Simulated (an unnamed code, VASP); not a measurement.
## Rb4BaSe3: VASP beside the unnamed code

```
Rb Ba Se
1.0
     7.04028    0.00000    0.00000
     0.00000    7.04028    0.00000
     0.00000    0.00000    7.04028
Rb Ba Se
4 1 3
Direct
  0.50000 0.00000 0.00000
  0.50000 0.50000 0.50000
  0.00000 0.00000 0.50000
  0.00000 0.50000 0.00000
  0.00000 0.00000 0.00000
  0.00000 0.50000 0.50000
  0.50000 0.00000 0.50000
  0.50000 0.50000 0.00000
```

Change from the starting cell: species swapped into the Mg3CuO4 type (Pm-3m, No. 221).

Alike in both runs: functional PBE; k mesh 2 × 2 × 2; occupations gaussian, width 0.15 eV; no spin polarisation.

The unnamed code relaxed the structure, and its values are those at the end. VASP's run is a single point on that final structure, the one shown.

|  | VASP | unnamed code |
| --- | --- | --- |
| version | VASP 6.6.1 | unnamed code |
| potentials or method | VASP PAW PBE potentials, release 64 (Rb_sv, Ba_sv, Se) | scalar-relativistic, plane waves, PAW |
| plane-wave cutoff (eV) | 500 | 420 |
| valence electrons in the cell | 64 | 94 |

|  | VASP | unnamed code | unnamed code less VASP |
| --- | --- | --- | --- |
| gap on the k mesh at the Fermi level (eV) | none | none | - |
| pressure (GPa) | -0.1 | -0.1 | -0.06 |

A gap of «none» marks a metal or a gap that the smearing closes. VASP's potentials hold 64 valence electrons a cell and the unnamed code's 94, so a difference there can come from the potentials and not from the codes.

The k mesh is coarse, so the values compare programs but aren't converged. Spin-orbit coupling is off throughout.

Time and hardware:

|  | VASP | unnamed code |
| --- | --- | --- |
| wall time | not given | 22 s |
| run on | 1 core | 1 thread |
| processor | Intel Xeon 8481C | Intel Xeon Platinum 8488C (Sapphire Rapids) |
| launch command | `mpirun -np 1 vasp_std > vasp.out` | `dft run input.yaml --threads 1 --pin off --max-ram 2560MiB --backend cpu --events-out ev --progress --plain --runs-dir out` |

Each run was timed once on a host shared with other jobs, which can slow it. The unnamed code's time covers its whole relaxation, of 5 steps. The unnamed code was a development build.
